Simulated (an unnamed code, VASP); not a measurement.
# One calculation of PtS2, two programs

File POSCAR:

```
PtS2
1.0
   -2.3438427867      2.3438427867      5.7741792702
    2.3438427867     -2.3438427867      5.7741792702
    2.3438427867      2.3438427867     -5.7741792702
Pt S
2 4
Direct
    0.7500000000      0.2500000000      0.5000000000
    0.0000000000      0.0000000000      0.0000000000
    0.5481685072      0.0481685072      0.5000000000
    0.7981685072      0.7981685072      0.0000000000
    0.2018314928      0.2018314928      0.0000000000
    0.9518314928      0.4518314928      0.5000000000
```

The input INCAR.step1:

```
PREC = Accurate ; ENCUT = 520
ISMEAR = -1 ; SIGMA = 0.03
LREAL = F ; LASPH = T
NELM = 60 ; NBANDS = 31
GGA = PE ; ALGO = Normal
EDIFF = 1E-4 ; LWAVE = T
LCHARG = F
```

File INCAR.step2:

```
PREC = Accurate ; ENCUT = 520
EDIFF = 1E-6 ; ISMEAR = -1
SIGMA = 0.03 ; LREAL = F
LASPH = T ; NELM = 60
ALGO = Normal ; ISIF = 2
LWAVE = F ; LCHARG = F
METAGGA = R2SCAN ; LMIXTAU = T
LUSE_VDW = T ; IVDW_NL = 2
BPARAM = 11.95 ; CPARAM = 0.0093
NBANDS = 31 ; ISTART = 1
```

The input KPOINTS:

```
Automatic mesh
0
Gamma
  8 8 8
```

Input for the unnamed code:

```yaml
crystal:
  lattice:
    - [-2.3438427867, 2.3438427867, 5.7741792702]
    - [2.3438427867, -2.3438427867, 5.7741792702]
    - [2.3438427867, 2.3438427867, -5.7741792702]
  atoms:
    - { symbol: Pt, position: [0.75, 0.25, 0.5] }
    - { symbol: Pt, position: [0.0, 0.0, 0.0] }
    - { symbol: S, position: [0.5481685072, 0.0481685072, 0.5] }
    - { symbol: S, position: [0.7981685072, 0.7981685072, 0.0] }
    - { symbol: S, position: [0.2018314928, 0.2018314928, 0.0] }
    - { symbol: S, position: [0.9518314928, 0.4518314928, 0.5] }
kpoints:
  mp_grid: { grid: [8, 8, 8] }
  band_path:
    path:
      - [0.0, 0.0, 0.0]
      - [0.0, 0.0, 0.5]
      - [0.25, 0.25, 0.25]
      - [0.0, 0.5, 0.0]
      - [0.5, 0.5, -0.5]
      - [0.2911923376, 0.7088076624, -0.2911923376]
      - [-0.2911923376, 0.2911923376, 0.2911923376]
      - [-0.0823846752, 0.0823846752, 0.5]
      - [0.5, 0.5, -0.0823846752]
    npoints: 1
hamiltonian:
  xc: r2scan
  dispersion: rvv10
scf:
  occupations: { method: fermi_dirac, width: 0.03 }
  n_extra_bands: 5
output:
  forces: true
  stress: true
  eigenvalues: true
```

Alike in both runs: task single point; functional r2SCAN; dispersion rVV10; k mesh 8 × 8 × 8; occupations fermi-dirac, width 0.03 eV; no spin polarisation.

|  | VASP | unnamed code |
| --- | --- | --- |
| version | VASP 6.6.1 | unnamed code |
| potentials or method | VASP PAW PBE potentials, release 64 (Pt, S) | plane waves, PAW |
| plane-wave cutoff (eV) | 520 | 500 |
| valence electrons in the cell | 44 | 60 |

The unnamed code gave:

```
pressure (GPa)                     : 0.0
rms of the force components (eV/Å) : 0.001
```

**Question.** Estimate VASP's values.

**Answer.** Pressure (GPa): 0.2; rms of the force components (eV/Å): 0.004.

VASP's potentials were made for PBE, not for r2SCAN. Atom by atom the forces differ by 0.003 eV/Å (rms over components). VASP's potentials hold 44 valence electrons a cell and the unnamed code's 60, so a difference there can come from the potentials and not from the codes.

Neither program's run includes spin-orbit coupling.

Time and hardware:

- unnamed code: 27 s of wall time on 2 threads of an Arm Neoverse V1, started by `dft run input.yaml --threads 2 --pin off --max-ram 2211MiB --backend cpu --events-out ev --progress --plain --runs-dir out`.

Each time is that of a single run on a host shared with other jobs, which can slow it. A time includes anything else that the run computed. The unnamed code was a development build.
